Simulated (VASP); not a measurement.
SiRu: single point with PBE

Crystal: SiRu.

```
Si Ru
1.0
     4.15263    0.00000    0.00000
     0.00000    4.15263    0.00000
     0.00000    0.00000    2.87567
Si Ru
2 2
Cartesian
  2.0763 2.0763 1.8520
  0.0000 0.0000 1.3514
  0.0000 2.0763 2.7118
  2.0763 0.0000 2.7118
```

```yaml
Program: VASP 6.6.1
Task: single point
Functional: PBE
Potentials_or_basis: VASP PAW PBE potentials, release 64 (Si, Ru_pv)
Cutoff: 500 eV
k_mesh: 4 × 4 × 6
Occupations: gaussian, width 0.1 eV
Spin: no spin polarisation
Dipole_correction: no
Further_INCAR_settings: ALGO = Normal; EDIFF = 1e-06; NBANDS = 26
```

The pressure is 20.8 GPa. The largest force is 3.565 eV/Å and the band gap on the k mesh is zero (bands 18 and 19 overlap by 0.86 eV).

Forces on the atoms (eV/Å):
```
Si   0.000  0.000 -3.565
Si   0.000  0.000 -0.440
Ru   0.000  0.000  2.002
Ru   0.000  0.000  2.002
```

Stress tensor (GPa, compression positive):
```
21.77  0.00  0.00
 0.00 21.77  0.00
 0.00  0.00 18.94
```

Levels at points of the mesh, in eV from the Fermi level:
| k point | band 16 | band 17 | band 18 | band 19 | band 20 | band 21 |
| --- | --- | --- | --- | --- | --- | --- |
| (0.00, 0.00, 0.00) | -1.67 | -1.12 | -1.12 | 0.21 | 2.56 | 2.63 |
| (0.50, 0.00, 0.00) | -2.18 | -1.85 | -1.81 | 1.06 | 1.77 | 2.11 |
| (0.50, 0.50, 0.00) | -2.97 | -0.96 | -0.72 | 0.68 | 0.68 | 4.26 |
| (0.00, 0.00, 0.50) | -1.38 | 0.33 | 0.63 | 1.44 | 1.89 | 1.89 |
| (0.50, 0.00, 0.50) | -2.77 | -1.03 | -0.79 | 1.31 | 1.39 | 1.85 |
| (0.50, 0.50, 0.50) | -3.14 | -2.75 | -2.74 | 0.41 | 0.41 | 2.68 |

It took 44 s on 1 thread of Intel Xeon 8259CL, on a shared host, peak memory 0.17 GiB.

Caveat: the k points lie up to 0.38 Å⁻¹ apart, too coarse for converged energies and pressures of a metal; forces of over 1 eV/Å act on the atoms, so gaps and moduli don't describe the material at rest.
